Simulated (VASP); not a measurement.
Input of a VASP 6.6.1 run:

INCAR

```
PREC = Accurate ; ENCUT = 600
EDIFF = 1E-6 ; ISMEAR = 0
SIGMA = 0.02 ; LREAL = False
LASPH = True ; NELM = 120
ALGO = Normal ; ISIF = 2
LWAVE = False ; LCHARG = False
GGA = PE ; NBANDS = 11
GGA_COMPAT = False
```

Contents of KPOINTS:

```
regular mesh
0
Gamma
  12 12 12
```

File POSCAR:

```
C
1.0
    0.0000000000      1.8034696894      1.8034696894
    1.8034696894      0.0000000000      1.8034696894
    1.8034696894      1.8034696894      0.0000000000
C
2
Direct
    0.0000000000      0.0000000000      0.0000000000
    0.2500000000      0.2500000000      0.2500000000
```

Potentials or basis: VASP PAW PBE potentials, release 64 (C).

Command:

```console
$ cat potpaw_PBE.64/C/POTCAR > POTCAR
$ mpirun -np 1 vasp_std > vasp.out
```

Problem. Predict the pressure.

Solution. -12.2 GPa.

Problem. What does it give for the band gap on the k mesh?

Solution. 4.08 eV (least direct gap 5.50 eV).

Caveat: the cell stands under tension. PBE gaps usually lie below the measured ones, often by a third to a half.

The PBE single point behind this (2 atoms in its input) took 7.5 s of wall time on one MPI rank of Intel Xeon 8481C. The host was shared, so the time is rough.
